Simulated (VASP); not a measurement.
The system is Ba2NaSnO6.

```
CELL_PARAMETERS angstrom
0.00000 4.25577 4.25577
4.25577 0.00000 4.25577
4.25577 4.25577 0.00000
ATOMIC_POSITIONS crystal
Ba 0.25000 0.25000 0.25000
Ba 0.75000 0.75000 0.75000
O 0.77440 0.22560 0.22560
O 0.22560 0.77440 0.22560
O 0.22560 0.77440 0.77440
O 0.77440 0.22560 0.77440
O 0.22560 0.22560 0.77440
O 0.77440 0.77440 0.22560
Na 0.50000 0.50000 0.50000
Sn 0.00000 0.00000 0.00000
```

Base run:

| Property | Result |
| --- | --- |
| Program | VASP 6.6.1 |
| Functional | revPBE |
| Potentials or basis | VASP PAW PBE potentials, release 64 (Ba_sv, O, Na_pv, Sn_d) |
| Cutoff | 600 eV |
| k mesh | 4 × 4 × 4 |
| Occupations | fermi-dirac, width 0.1 eV |
| Spin | no spin polarisation |

Its results: band gap on the k mesh zero (an odd number of electrons rules out a gap without spin polarisation); pressure 14.0 GPa; largest force 3.270 eV/Å.

The run is repeated on the same cell with these changes: functional from revPBE to LDA; potentials or basis from VASP PAW PBE potentials, release 64 (Ba_sv, O, Na_pv, Sn_d) to VASP PAW LDA potentials, release 64 (Ba_sv, O, Na_pv, Sn_d). What comes out?

Band gap on the k mesh zero (an odd number of electrons rules out a gap without spin polarisation); pressure 3.5 GPa; largest force 2.747 eV/Å.

Caveats: the cell stands under pressure; spin-orbit coupling is left out, which moves the levels of the heavy elements; an odd number of electrons without spin polarisation forces a metal; a magnetic or distorted state may lie lower; the PAW data sets were made with another functional, which shifts forces and pressure a little (at least some runs).

Wall times with 10 atoms in the input: LDA single point, 93 s; revPBE single point, 1.8 min. They ran on one MPI rank of Intel Xeon 8481C. Launch command: `mpirun -np 1 vasp_std > vasp.out`. Each time covers all that its run computed. The hosts were shared with other jobs.
